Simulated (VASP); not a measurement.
Write the native input for VASP 6.6.1 that does the following.

* Task: single point
* Functional: PBEsol
* Potentials or basis: VASP PAW PBE potentials, release 64 (Zr_sv)
* Cutoff: 500 eV
* k mesh: 18 × 18 × 10
* Occupations: gaussian, width 0.15 eV
* Spin: no spin polarisation
* Dipole correction: no
* Further INCAR settings: ALGO = Normal; EDIFF = 1e-06; NBANDS = 19

The structure of Zr lies in POSCAR:

```
Zr
1.0
    3.2319982225      0.0000000000      0.0000000000
   -1.6159991112      2.7989925657      0.0000000000
    0.0000000000      0.0000000000      5.1470000000
Zr
2
Direct
    0.1262747284      0.5150892477      0.1917136196
    0.6666666667      0.3333333333      0.7500000000
```

This cell differs from its parent crystal: atom 1 (Zr) moved by (-0.600, -0.300) A along [1 1 0] and z.

These files were run (other wordings do the same):

INCAR

```
SYSTEM = Zr
PREC = Accurate ; ENCUT = 500
EDIFF = 1E-6 ; ISMEAR = 0
SIGMA = 0.15 ; LREAL = .FALSE.
LASPH = .TRUE. ; NELM = 120
ALGO = Normal ; ISIF = 2
LWAVE = .FALSE. ; LCHARG = .FALSE.
GGA = PS ; NBANDS = 19
GGA_COMPAT = .FALSE.
```

KPOINTS

```
Automatic mesh
0
G
  18 18 10
  0 0 0
```

Potentials or basis: VASP PAW PBE potentials, release 64 (Zr_sv).

The run is started by

```console
$ cat potpaw_PBE.64/Zr_sv/POTCAR > POTCAR
$ mpirun -np 1 vasp_std > vasp.out
```

It gave:

The pressure is -2.3 GPa. The largest force is 1.654 eV/Å and the band gap on the k mesh is zero (bands 12 and 13 overlap by 1.42 eV).

Caveat: the cell differs from its parent crystal (atom 1 (Zr) moved by (-0.600, -0.300) A along [1 1 0] and z); the stress differs along the axes, from -6 to 1 GPa; the PAW data sets were made with another functional, which shifts forces and pressure a little.

It took 13 min on 1 thread of Intel(R) Xeon(R) Platinum 8259CL CPU @ 2.50GHz (Skylake/Cascade Lake) (shared host), peak memory 1.1 GiB.
